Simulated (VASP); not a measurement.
Wanted: the native input for a VASP 6.6.1 run.

- Task: single point
- Functional: LDA
- Potentials or basis: VASP PAW LDA potentials, release 64 (Ti_sv, Te)
- Cutoff: 520 eV
- k mesh: 12 × 12 × 1
- Occupations: fermi-dirac, width 0.02 eV
- Spin: no spin polarisation
- Dipole correction: yes
- Further INCAR settings: ALGO = Normal; EDIFF = 1e-07; NBANDS = 19

The structure of TiTe2 lies in POSCAR:

```
TiTe2
1.0
    3.7880850563      0.0000000000      0.0000000000
   -1.8940425281      3.2805778905      0.0000000000
    0.0000000000      0.0000000000     31.0348229728
Ti Te
1 2
Direct
    0.0000000000      0.0000000000      0.2899968209
    0.3333333333      0.6666666667      0.3450340296
    0.6666666667      0.3333333333      0.2349596123
```

The input as run:

INCAR

```
PREC     = Accurate       # precision mode
ENCUT    = 520            # plane-wave cutoff, eV
EDIFF    = 1E-7           # SCF threshold, eV
ISMEAR   = -1             # smearing method
SIGMA    = 0.02           # smearing width, eV
LREAL    = F              # projectors in reciprocal space
LASPH    = T              # aspherical terms in the spheres
NELM     = 100            # most SCF steps
ALGO     = Normal         # electronic algorithm
ISIF     = 2              # what is computed and relaxed
LWAVE    = F              # write WAVECAR
LCHARG   = T              # write CHGCAR
LDIPOL   = T            
IDIPOL   = 3            
DIPOL    = 0.5 0.5 0.290
LELF     = T              # ELF
LVHAR    = T            
LVACPOTAV= T            
NBANDS   = 19             # bands
```

KPOINTS

```
Automatic mesh
0
Gamma
  12 12 1
```

Potentials or basis: VASP PAW LDA potentials, release 64 (Ti_sv, Te).

The run is started by

```bash
$ cat potpaw_LDA.64/Ti_sv/POTCAR potpaw_LDA.64/Te/POTCAR > POTCAR
$ mpirun -np 1 vasp_std > vasp.out
```

It gave:

```json
{
 "Largest force": "0.359 eV/Å",
 "Band gap on the k mesh": "zero (bands 12 and 13 overlap by 0.46 eV)",
 "Work function of the upper face": "5.21 eV",
 "Work function of the lower face": "5.21 eV"
}
```

Caveat: spin-orbit coupling is left out, which moves the levels of the heavy elements.

It took 2.3 min on 1 thread of Intel(R) Xeon(R) 6975P-C (Granite Rapids), on a shared host, peak memory 0.42 GiB.
